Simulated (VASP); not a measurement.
# Ba7Ti8O24 (a cell with a defect) in VASP: further runs

Ba7Ti8O24 (a cell with a defect) is run at these levels: PBE+D3(BJ); tasks: single point.

Program: VASP 6.6.1. These are calculated values, not measurements. Logs are shortened: lines on timing, memory, paths and dates and some standing lists are left out, and cuts for length are marked.

### 1 The cell of the first run

The cell holds a defect, 39 atoms: a = 8.071 Å, b = 8.071 Å, c = 8.071 Å, α = 90.00°, β = 90.00°, γ = 90.00°.

### 2 Single point, PBE+D3(BJ)

INCAR reads:

```
PREC     = Accurate       # precision mode
ENCUT    = 520            # plane-wave cutoff, eV
EDIFF    = 1E-6           # SCF threshold, eV
ISMEAR   = 0              # smearing method
SIGMA    = 0.05           # smearing width, eV
LREAL    = Auto         
LASPH    = True           # aspherical terms in the spheres
NELM     = 120            # most SCF steps
ALGO     = Normal         # electronic algorithm
ISIF     = 2              # what is computed and relaxed
LWAVE    = False          # write WAVECAR
LCHARG   = False          # write CHGCAR
GGA      = PE             # functional
IVDW     = 12             # dispersion correction
NBANDS   = 180            # bands
GGA_COMPAT= False        
KPAR     = 2            
NCORE    = 2
```

KPOINTS reads:

```
regular mesh
0
Gamma
  2 2 2
```

POSCAR reads:

```
Ba7Ti8O24
1.0
    8.0708400000      0.0000000000      0.0000000000
    0.0000000000      8.0708400000      0.0000000000
    0.0000000000      0.0000000000      8.0708400000
Ba Ti O
7 8 24
Direct
   -0.0014361578     -0.0015930188     -0.0091046285
    0.2519289194      0.0205308245      0.4844790629
   -0.0184280694      0.5070978981     -0.0012117698
   -0.0024901993      0.5138409385      0.5013862250
    0.5082857546      0.0075966070     -0.0023208241
    0.5268558167      0.4978226554      0.0013558688
    0.5106560160      0.4985763564      0.4945839590
    0.2513077945      0.2775742054      0.2238968930
    0.2597610658      0.2829439067      0.7567140471
    0.2648089914      0.7436800878      0.2216204261
    0.2740116270      0.7454865912      0.7533733787
    0.7734978020      0.2419364032      0.2750947857
    0.7691428649      0.2484009099      0.7464091718
    0.7627093338      0.7761708818      0.2541986956
    0.7572697514      0.7741499026      0.7264943922
    0.2376638615      0.2571303607      0.0000883427
    0.0040874308      0.2374522355      0.2612958502
    0.2450953061     -0.0241199181      0.1977916797
    0.2431295875      0.3092505861      0.5212349644
   -0.0022762191      0.2466955112      0.7505076299
    0.2511215685     -0.0240749414      0.7803898975
    0.2482926189      0.7269600190     -0.0009939486
   -0.0091203642      0.7474279009      0.2516056569
    0.2381219303      0.5009404226      0.2404007513
    0.2529667296      0.7209783616      0.5209686972
   -0.0175961858      0.7438941919      0.7563928910
    0.2447336337      0.5039828568      0.7779079997
    0.7521132868      0.2427438780     -0.0079285428
    0.4725095529      0.2446203865      0.2541021752
    0.7452175982      0.0001414970      0.2437219670
    0.7478453296      0.2464286245      0.5005602886
    0.4840332605      0.2527368898      0.7561546258
    0.7438482240     -0.0017231168      0.7513540102
    0.7452384138      0.7500562519      0.0136511193
    0.4905914378      0.7398871741      0.2474526815
    0.7503207845      0.4757089721      0.2525728425
    0.7435001809      0.7449198596      0.4986715137
    0.5019591517      0.7376097160      0.7608564908
    0.7476967701      0.4845071888      0.7456869421
```

Potentials or basis: VASP PAW PBE potentials, release 64 (Ba_sv, Ti_sv, O).

The run is started by

```console
> cat potpaw_PBE.64/Ba_sv/POTCAR potpaw_PBE.64/Ti_sv/POTCAR potpaw_PBE.64/O/POTCAR > POTCAR
> mpirun -np 4 vasp_std > vasp.out
```

OUTCAR:

```text
PREC = Accurate
   ENCUT = 520
   EDIFF = 1E-6
   ISMEAR = 0
   LREAL = Auto
   LASPH = True
   NELM = 120
   ISIF = 2
   GGA = PE
   IVDW = 12
 IVDW          = 12

 ion  position               nearest neighbor table
   1  0.999  0.998  0.991-  18 2.60  21 2.66  20 2.79  26 2.80  28 2.80  33 2.82  16 2.84  34 2.87
                            30 2.89  17 2.91  23 2.92  22 2.98  14 3.37  13 3.38  15 3.41  10 3.51
   2  0.252  0.021  0.484-  18 2.34  19 2.35  21 2.42  25 2.44   8 2.95   9 3.05  10 3.08  11 3.11
                            29 3.15  17 3.21   7 4.39   5 4.44   1 4.48   4 4.48   1 4.57   4 4.58
   3  0.982  0.507  0.999-  26 2.73  34 2.74  27 2.77  36 2.78  39 2.79  22 2.79  23 2.82  28 2.83
                            24 2.84  16 2.89  20 2.91  17 3.04  13 3.38   8 3.39  14 3.48  10 3.48
   4  0.998  0.514  0.501-  19 2.58  25 2.66  23 2.76  37 2.77  26 2.77  39 2.83  36 2.85  24 2.87
                            20 2.95  31 2.95  17 2.96  27 2.99  12 3.38  15 3.39  13 3.45  14 3.47
   5  0.508  0.008  0.998-  18 2.68  21 2.73  28 2.73  33 2.75  30 2.76  32 2.78  34 2.83  29 2.83
                            38 2.90  35 2.96  16 2.97  22 3.09  10 3.42  11 3.46  14 3.46  13 3.51
   6  0.527  0.498  0.001-  34 2.69  36 2.72  39 2.73  28 2.75  38 2.75  35 2.80  32 2.82  27 2.91
                            22 2.91  29 2.92  24 3.03  16 3.04   8 3.37   9 3.40  10 3.40  13 3.48
   7  0.511  0.499  0.495-  19 2.65  37 2.74  36 2.76  25 2.76  39 2.79  35 2.79  31 2.79  29 2.84
                            38 2.89  32 2.91  24 3.01  27 3.14   9 3.41  12 3.45  11 3.46   8 3.51
   8  0.251  0.278  0.224-  24 1.81  16 1.82  29 1.82  17 2.04  19 2.41   2 2.95   6 3.37   3 3.39
                             7 3.51   5 3.52   1 3.57   4 3.58
   9  0.260  0.283  0.757-  27 1.80  32 1.83  19 1.92  16 1.98  20 2.14   2 3.05   6 3.40   7 3.41
                             3 3.48   4 3.49   5 3.57   1 3.65
  10  0.265  0.744  0.222-  22 1.81  35 1.83  18 1.89  24 1.98  23 2.22  25 2.42   2 3.08   6 3.40
                             5 3.42   3 3.48   1 3.51   7 3.56   4 3.63
  11  0.274  0.745  0.753-  38 1.84  21 1.88  25 1.89  27 1.97  22 2.00  26 2.35   2 3.11   5 3.46
                             7 3.46   6 3.49   4 3.55   1 3.58   3 3.63
  12  0.773  0.242  0.275-  31 1.83  17 1.86  36 1.90  30 1.98  28 2.29  29 2.44   4 3.38   7 3.45
                             3 3.52   1 3.52   6 3.62   5 3.63
  13  0.769  0.248  0.746-  20 1.85  39 1.91  28 1.99  31 1.99  33 2.03  32 2.30   1 3.38   3 3.38
                             4 3.45   6 3.48   5 3.51   7 3.54
  14  0.763  0.776  0.254-  30 1.82  23 1.86  34 1.96  37 2.00  35 2.22  36 2.43   1 3.37   5 3.46
                             4 3.47   3 3.48   6 3.58   7 3.59
  15  0.757  0.774  0.726-  33 1.82  26 1.85  37 1.86  38 2.10  34 2.33  39 2.34   4 3.39   1 3.41
                             5 3.52   7 3.52   3 3.57   6 3.65
  16  0.238  0.257  0.000-   8 1.82   9 1.98   1 2.84   3 2.89   5 2.97   6 3.04
  17  0.004  0.237  0.261-  12 1.86   8 2.04   1 2.91   4 2.96   3 3.04   2 3.21
  18  0.245  0.976  0.198-  10 1.89   2 2.34   1 2.60   5 2.68
  19  0.243  0.309  0.521-   9 1.92   2 2.35   8 2.41   4 2.58   7 2.65
  20  0.998  0.247  0.751-  13 1.85   9 2.14   1 2.79   3 2.91   4 2.95
  21  0.251  0.976  0.780-  11 1.88   2 2.42   1 2.66   5 2.73
  22  0.248  0.727  0.999-  10 1.81  11 2.00   3 2.79   6 2.91   1 2.98   5 3.09
  23  0.991  0.747  0.252-  14 1.86  10 2.22   4 2.76   3 2.82   1 2.92
  24  0.238  0.501  0.240-   8 1.81  10 1.98   3 2.84   4 2.87   7 3.01   6 3.03
  25  0.253  0.721  0.521-  11 1.89  10 2.42   2 2.44   4 2.66   7 2.76
  26  0.982  0.744  0.756-  15 1.85  11 2.35   3 2.73   4 2.77   1 2.80
[... 232 lines left out ...]
   LHFCALC =     F    Hartree Fock is set to
   AEXX    =    0.0000 exact exchange contribution
   IVDW    =    12    specifies the selected vdW correction
   LEPSILON=     F    determine dielectric tensor
   LRPA    =     F    only Hartree local field effects (RPA)
 non-spin polarized calculation
 Gauss-broadening in eV      SIGMA  =   0.05
  energy-cutoff  :      520.00
  volume of cell :      525.72
 maximum number of plane-waves:     14328
   NGX = 31   NGY = 31   NGZ = 31

 number of electron     310.0000009 magnetization

 Free energy of the ion-electron system (eV)
  ---------------------------------------------------
  ext. energy  EPLUGINS =         0.00000000
  ---------------------------------------------------
  free energy    TOTEN  =      -305.33068376 eV

  energy without entropy =     -305.29241450  energy(sigma->0) =     -305.31154913

 E-fermi :   2.9768     XC(G=0): -10.7228

 val. band max:        2.9663286515   @ k =   0.0000   0.0000   0.5000
 cond. band min:       2.9862112070   @ k =   0.0000   0.0000   0.0000
 fundamental gap:      0.0198825555
 Fermi energy:         2.9768489521

 k-point     1 :       0.0000    0.0000    0.0000
  band No.  band energies     occupation
      1     -53.2331      2.00000
      2     -53.2001      2.00000
      3     -53.1987      2.00000
      4     -53.1975      2.00000
      5     -53.1725      2.00000
      6     -53.1629      2.00000
[... 1349 lines left out ...]
    166       6.5767      0.00000
    167       6.5920      0.00000
 [bands above 167 left out]

------------------------ aborting loop because EDIFF is reached ----------------------------------------

 Edisp (eV)   -9.34794

 E8    (eV) :    -4.1941

  FORCE on cell =-STRESS in cart. coord.  units (eV):
  Direction    XX          YY          ZZ          XY          YZ          ZX
  --------------------------------------------------------------------------------------
  -------------------------------------------------------------------------------------
  Total       4.23955    26.45166    20.84316     0.77170     1.37494    -0.17965
  in kB      12.92035    80.61343    63.52108     2.35182     4.19023    -0.54750
  external pressure =       52.35 kB  Pullay stress =        0.00 kB

 VOLUME and BASIS-vectors are now :
 -----------------------------------------------------------------------------
  energy-cutoff  :      520.00
  volume of cell :      525.72
      direct lattice vectors                 reciprocal lattice vectors
     8.070840000  0.000000000  0.000000000     0.123902840  0.000000000  0.000000000
     0.000000000  8.070840000  0.000000000     0.000000000  0.123902840  0.000000000
     0.000000000  0.000000000  8.070840000     0.000000000  0.000000000  0.123902840

 POSITION                                       TOTAL-FORCE (eV/Angst)
 -----------------------------------------------------------------------------------
      8.05925      8.05798      7.99736        -0.067371      0.003009      0.003416
      2.03328      0.16570      3.91015         0.016272     -0.009398      0.015250
      7.92211      4.09271      8.06106         0.028419     -0.044754      0.022645
      8.05074      4.14713      4.04661        -0.069150     -0.011401     -0.009462
      4.10229      0.06131      8.05211        -0.000963     -0.019176     -0.002877
      4.25217      4.01785      0.01094        -0.092685     -0.030369      0.018781
[... 31 lines left out ...]
      4.05123      5.95313      6.14075         0.056700      0.033023     -0.040135
      6.03454      3.91038      6.01832         0.005719      0.041797     -0.019280
 -----------------------------------------------------------------------------------
    total drift:                                0.049127      0.011627     -0.005930

  FREE ENERGIE OF THE ION-ELECTRON SYSTEM (eV)
  ---------------------------------------------------
  free  energy   TOTEN  =      -314.6786262786 eV

  energy  without entropy=     -314.6403570138  energy(sigma->0) =     -314.65949165
```

OSZICAR:

```text
N       E                     dE             d eps       ncg     rms          rms(c)
DAV:   1     0.436036414877E+04    0.43604E+04   -0.15347E+05  2880   0.186E+03
DAV:   2     0.538716432428E+03   -0.38216E+04   -0.36416E+04  3008   0.547E+02
DAV:   3    -0.312801717938E+03   -0.85152E+03   -0.83454E+03  3496   0.234E+02
[... 15 lines left out ...]
DAV:  19    -0.305330618941E+03   -0.65227E-04   -0.29305E-04  3672   0.501E-02    0.274E-02
DAV:  20    -0.305330660368E+03   -0.41427E-04   -0.84699E-05  3700   0.289E-02    0.169E-02
DAV:  21    -0.305330678281E+03   -0.17912E-04   -0.27141E-05  3312   0.174E-02    0.843E-03
DAV:  22    -0.305330683162E+03   -0.48819E-05   -0.87604E-06  3040   0.105E-02    0.549E-03
DAV:  23    -0.305330683760E+03   -0.59755E-06   -0.17423E-06  1760   0.478E-03
   1 F= -.31467863E+03 E0= -.31465949E+03  d E =-.382693E-01
```

stdout:

```text
POSCAR found type information on POSCAR BaTiO
 POSCAR found :  3 types and      39 ions
 scaLAPACK will be used
 LDA part: xc-table for (Slater+PW92), standard interpolation
 POSCAR, INCAR and KPOINTS ok, starting setup
 FFT: planning ... GRIDC
 FFT: planning ... GRID_SOFT
 FFT: planning ... GRID
 WAVECAR not read
 entering main loop
```

Wall time 11 min (4 MPI ranks of Oxide Virtual Turin-like, shared host); peak memory 0.48 GiB.

Results:

- Free energy: -314.6786 eV
- Pressure: 5.2 GPa
- Largest force: 0.250 eV/Å
- Band gap on the k mesh: zero (bands 155 and 156 overlap by 0.05 eV)
- Dispersion energy per atom: -0.240 eV

Forces in eV/Å, atoms in the order of the input:
```
Ba  -0.067  0.003  0.003
Ba   0.016 -0.009  0.015
Ba   0.028 -0.045  0.023
Ba  -0.069 -0.011 -0.009
Ba  -0.001 -0.019 -0.003
Ba  -0.093 -0.030  0.019
Ba   0.001  0.009  0.013
Ti  -0.064 -0.033  0.024
Ti  -0.069 -0.071 -0.021
Ti  -0.070  0.002  0.112
Ti  -0.057 -0.001  0.016
Ti  -0.062 -0.040 -0.064
Ti  -0.076 -0.032 -0.031
Ti  -0.057 -0.071  0.022
Ti  -0.046 -0.043  0.039
O    0.011  0.001 -0.029
O    0.062 -0.015  0.018
O    0.010 -0.058 -0.243
O    0.003  0.232  0.070
O    0.083 -0.009 -0.036
O    0.011 -0.016  0.189
O    0.009  0.012 -0.080
O    0.074  0.039  0.015
O    0.015  0.040 -0.002
O    0.023 -0.187 -0.008
O    0.065  0.029 -0.028
O    0.004  0.068 -0.003
O    0.020 -0.002  0.036
O    0.076 -0.030  0.037
O    0.006  0.051  0.052
O    0.011 -0.048  0.046
O    0.065 -0.027 -0.035
O    0.000  0.052 -0.061
O    0.003  0.037 -0.032
O    0.065  0.044  0.017
O    0.016  0.032  0.018
O   -0.007  0.069 -0.041
O    0.057  0.033 -0.040
O    0.006  0.042 -0.019
```

Levels at points of the mesh, in eV from the Fermi level:
```tsv
k point	band 152	band 153	band 154	band 155	band 156	band 157	band 158	band 159
(0.00, 0.00, 0.00)	-0.09	-0.02	0.01	0.03	0.07	2.50	2.73	2.84
(0.50, 0.00, 0.00)	-0.34	-0.30	-0.23	-0.16	0.07	2.48	2.83	3.20
(0.00, 0.50, 0.00)	-0.31	-0.24	-0.03	-0.02	0.02	2.70	2.84	2.89
(0.00, 0.00, 0.50)	-0.30	-0.28	-0.06	-0.01	0.01	2.78	2.88	2.98
(0.50, 0.50, 0.00)	-0.33	-0.30	-0.23	-0.17	0.01	2.75	3.10	3.17
(0.00, 0.50, 0.50)	-0.36	-0.29	-0.25	-0.23	-0.02	3.00	3.10	3.17
(0.50, 0.00, 0.50)	-0.34	-0.29	-0.26	-0.20	0.03	2.77	3.07	3.09
(0.50, 0.50, 0.50)	-0.35	-0.33	-0.31	-0.19	-0.02	3.00	3.19	3.26
```

Caveat: the k points lie up to 0.39 Å⁻¹ apart; spin-orbit coupling is left out, which moves the levels of the heavy elements; semilocal functionals often make such compounds metallic where correlation or magnetic order opens a gap, which also shifts bond lengths.

### 3 Single point, PBE+D3(BJ)

INCAR reads:

```
SYSTEM = Ba7Ti8O24
PREC = Accurate
ENCUT = 520
EDIFF = 1E-6
ISMEAR = 0
SIGMA = 0.05
LREAL = Auto
LASPH = .TRUE.
NELM = 120
ALGO = Normal
ISIF = 2
LWAVE = .FALSE.
LCHARG = .FALSE.
GGA = PE
IVDW = 12
NBANDS = 180
GGA_COMPAT = .FALSE.
KPAR = 2
NCORE = 2
```

KPOINTS reads:

```
Automatic mesh
0
G
  2 2 2
  0 0 0
```

POSCAR reads:

```
Ba7Ti8O24
1.0
    8.0708400000      0.0000000000      0.0000000000
    0.0000000000      8.0708400000      0.0000000000
    0.0000000000      0.0000000000      8.0708400000
Ba Ti O
7 8 24
Direct
    0.0020892497     -0.0003650178     -0.0053977033
    0.0684550803      0.0053830828      0.4969783814
   -0.0096099043      0.5063155756     -0.0003637787
    0.0013063076      0.5088605399      0.5008891268
    0.5041564447      0.0065689569     -0.0025507878
    0.5165661815      0.5004595556      0.0001620649
    0.5056375792      0.4996160251      0.4959397039
    0.2606821595      0.2661969510      0.2353716590
    0.2646367664      0.2698906186      0.7463368125
    0.2678092987      0.7552588083      0.2337410976
    0.2738469602      0.7559785599      0.7442686263
    0.7622803822      0.2477896972      0.2711047425
    0.7622372640      0.2524966422      0.7505977073
    0.7569650743      0.7727475703      0.2506805983
    0.7540847049      0.7721716699      0.7284426404
    0.2401313866      0.2533204722      0.0038873277
   -0.0042538323      0.2403589961      0.2565208826
    0.2487625823     -0.0132273716      0.2297281324
    0.2473464968      0.2733363566      0.5113281889
   -0.0051254888      0.2447475108      0.7483252053
    0.2510168706     -0.0143386562      0.7665411531
    0.2474959236      0.7355685406      0.0039479162
   -0.0099745504      0.7499555189      0.2547313539
    0.2407110041      0.4961254343      0.2461649593
    0.2518886510      0.7341484901      0.5124391018
   -0.0152763529      0.7480516278      0.7517409588
    0.2449011503      0.4983408171      0.7659124701
    0.7502698604      0.2431076567     -0.0090052584
    0.4868815390      0.2515767875      0.2458621407
    0.7466220369     -0.0018027863      0.2452536539
    0.7491754266      0.2458010566      0.4990925356
    0.4905747109      0.2551889271      0.7579830600
    0.7459465186     -0.0031216082      0.7502319461
    0.7457994459      0.7499794321      0.0115697994
    0.4947860446      0.7387192659      0.2458241026
    0.7487869912      0.4815353792      0.2526543705
    0.7454987337      0.7451006339      0.4998419000
    0.5008611247      0.7386132051      0.7600648755
    0.7476548909      0.4868282608      0.7455186821
```

Potentials or basis: VASP PAW PBE potentials, release 64 (Ba_sv, Ti_sv, O).

The run is started by

```console
> cat potpaw_PBE.64/Ba_sv/POTCAR potpaw_PBE.64/Ti_sv/POTCAR potpaw_PBE.64/O/POTCAR > POTCAR
> mpirun -np 4 vasp_std > vasp.out
```

Wall time 10 min (4 MPI ranks of Oxide Virtual Turin-like, shared host); peak memory 0.48 GiB.

The run converged. Its results:

* Free energy: -318.6414 eV
* Pressure: 0.5 GPa
* Largest force: 1.817 eV/Å
* Band gap on the k mesh: zero (bands 155 and 156 overlap by 0.35 eV)
* Dispersion energy per atom: -0.239 eV

Forces in eV/Å, atoms in the order of the input:
```
Ba   0.042  0.013  0.067
Ba  -1.801 -0.189  0.149
Ba   0.166 -0.051  0.019
Ba   0.053 -0.094 -0.004
Ba   0.002 -0.042  0.006
Ba  -0.136  0.005 -0.006
Ba  -0.021  0.008  0.036
Ti   0.093 -0.239  0.209
Ti   0.032 -0.274 -0.130
Ti  -0.008  0.125  0.263
Ti  -0.048  0.112 -0.103
Ti  -0.131  0.033 -0.112
Ti  -0.091  0.005  0.028
Ti  -0.056 -0.117 -0.019
Ti  -0.032 -0.100  0.081
O    0.104 -0.048  0.009
O   -0.016  0.065 -0.082
O    0.078  0.180  0.393
O    0.075 -0.437 -0.158
O    0.053  0.001 -0.021
O    0.034  0.186 -0.185
O    0.056  0.153  0.018
O    0.096  0.026  0.022
O    0.109 -0.006  0.074
O    0.026  0.168 -0.167
O    0.135  0.054 -0.054
O    0.074 -0.014 -0.182
O    0.033  0.011  0.033
O    0.265  0.036 -0.049
O    0.079  0.028  0.069
O    0.074 -0.044  0.028
O    0.166 -0.011 -0.038
O    0.088  0.049 -0.059
O    0.059  0.020 -0.068
O    0.124  0.052  0.020
O    0.040  0.133 -0.001
O    0.081  0.056 -0.017
O    0.056  0.064 -0.062
O    0.047  0.081 -0.006
```

Stress tensor (GPa, compression positive):
```
 0.36  0.36 -0.13
 0.36  1.16  0.01
-0.13  0.01  0.03
```

Levels at points of the mesh, in eV from the Fermi level:
```csv
k point,band 153,band 154,band 155,band 156,band 157,band 158
"(0.00, 0.00, 0.00)",0.02,0.03,0.04,0.07,2.59,2.62
"(0.50, 0.00, 0.00)",-0.36,-0.31,0.00,0.05,2.63,2.73
"(0.00, 0.50, 0.00)",-0.31,-0.29,0.01,0.04,2.62,2.78
"(0.00, 0.00, 0.50)",-0.32,-0.31,-0.01,0.03,2.76,2.85
"(0.50, 0.50, 0.00)",-0.35,-0.29,-0.28,-0.25,3.04,3.13
"(0.00, 0.50, 0.50)",-0.37,-0.35,-0.33,-0.29,3.04,3.12
"(0.50, 0.00, 0.50)",-0.35,-0.30,-0.29,-0.27,3.01,3.06
"(0.50, 0.50, 0.50)",-0.43,-0.41,-0.34,-0.30,3.22,3.26
```

Caveat: the k points lie up to 0.39 Å⁻¹ apart; spin-orbit coupling is left out, which moves the levels of the heavy elements; semilocal functionals often make such compounds metallic where correlation or magnetic order opens a gap, which also shifts bond lengths.
